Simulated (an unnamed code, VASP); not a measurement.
Two plane-wave programs on HC6

File INCAR:

```
  ALGO = Fast
  DIPOL = 0.5 0.5 0.301
  EDIFF = 1E-6
  ENCUT = 520
  IDIPOL = 3
  ISIF = 2
  ISMEAR = 0
  LASPH = True
  LCHARG = False
  LDIPOL = True
  LREAL = False
  LWAVE = False
  NBANDS = 38
  NELM = 100
  PREC = Accurate
  SIGMA = 0.1
```

KPOINTS

```
k-points
0
Gamma
  6 3 1
```

Contents of POSCAR:

```
HC6
1.0
    4.8889075235      0.0000000000      0.0000000000
   -1.2222268809      8.7842777898      0.0000000000
    0.0000000000      0.0000000000     22.7472999250
C H
12 2
Direct
    0.0193593843      0.0774375370      0.1758450459
    0.5193593842      0.0774375370      0.1758450459
    0.2741992303      0.0967969212      0.2059521363
    0.7741992303      0.0967969212      0.2059521363
    0.2838789224      0.1355156897      0.2661663168
    0.7838789224      0.1355156897      0.2661663168
    0.0386178296      0.1544718076      0.2954947895
    0.5386178296      0.1544718076      0.2954947895
    0.0488209147      0.1952857701      0.3583563417
    0.5488209147      0.1952857701      0.3583563417
    0.3031079910      0.2124325380      0.3845423393
    0.8031079910      0.2124325380      0.3845423393
    0.0488209147      0.1287047909      0.4183925106
    0.0488209147      0.2618667493      0.4183925106
```

Input for the unnamed code:

```yaml
crystal:
  lattice:
    - [4.8889075235, 0.0, 0.0]
    - [-1.2222268809, 8.7842777898, 0.0]
    - [0.0, 0.0, 22.747299925]
  atoms:
    - { symbol: C, position: [0.0193593843, 0.077437537, 0.1758450459] }
    - { symbol: C, position: [0.5193593842, 0.077437537, 0.1758450459] }
    - { symbol: C, position: [0.2741992303, 0.0967969212, 0.2059521363] }
    - { symbol: C, position: [0.7741992303, 0.0967969212, 0.2059521363] }
    - { symbol: C, position: [0.2838789224, 0.1355156897, 0.2661663168] }
    - { symbol: C, position: [0.7838789224, 0.1355156897, 0.2661663168] }
    - { symbol: C, position: [0.0386178296, 0.1544718076, 0.2954947895] }
    - { symbol: C, position: [0.5386178296, 0.1544718076, 0.2954947895] }
    - { symbol: C, position: [0.0488209147, 0.1952857701, 0.3583563417] }
    - { symbol: C, position: [0.5488209147, 0.1952857701, 0.3583563417] }
    - { symbol: C, position: [0.303107991, 0.212432538, 0.3845423393] }
    - { symbol: C, position: [0.803107991, 0.212432538, 0.3845423393] }
    - { symbol: H, position: [0.0488209147, 0.1287047909, 0.4183925106] }
    - { symbol: H, position: [0.0488209147, 0.2618667493, 0.4183925106] }
basis:
  ecutwfc: 420
kpoints:
  mp_grid: { grid: [6, 3, 1] }
hamiltonian:
  xc: lda
  pseudopotentials: { kind: paw, paw: { folder: soft_1 } }
scf:
  occupations: { method: gaussian, width: 0.1 }
output:
  forces: true
  eigenvalues: true
efield:
  axis: 3
  dipole_correction: true
  ramp_width: 0.04
```

Alike in both runs: task single point; functional LDA; k mesh 6 × 3 × 1; occupations gaussian, width 0.1 eV; no spin polarisation.

|  | VASP | unnamed code |
| --- | --- | --- |
| version | VASP 6.6.1 | unnamed code |
| potentials or method | VASP PAW LDA potentials, release 64 (C, H) | scalar-relativistic, plane waves, PAW |
| plane-wave cutoff (eV) | 520 | 420 |
| valence electrons in the cell | 50 | 50 |

VASP gave:

| Quantity | Value |
| --- | --- |
| gap on the k mesh at the Fermi level (eV) | none |
| rms of the force components (eV/Å) | 1.886 |

Problem. Which values does the unnamed code return?

Solution. gap on the k mesh at the Fermi level (eV): none; rms of the force components (eV/Å): 1.892.

The unnamed code warns that its potentials were made for another functional, while VASP's fit it. LDA's correlation is that of Perdew and Zunger in VASP and of Perdew and Wang (1992) in the unnamed code. Atom by atom the forces differ by 0.025 eV/Å (rms over components). A gap of «none» marks a metal or a gap that the smearing closes.

Run times:

|  | unnamed code | VASP |
| --- | --- | --- |
| wall time | 99 s | not given |
| run on | 1 thread | 1 core |
| processor | Arm Neoverse N1 | virtual AMD Turin |
| launch command | `dft run input.yaml --threads 1 --pin off --max-ram 3072MiB --backend cpu --events-out ev --progress --plain --runs-dir out` | `mpirun -np 1 vasp_std > vasp.out` |

Each time is that of a single run on a shared host, so it is rough. A time includes anything else that the run computed. The unnamed code was a development build.
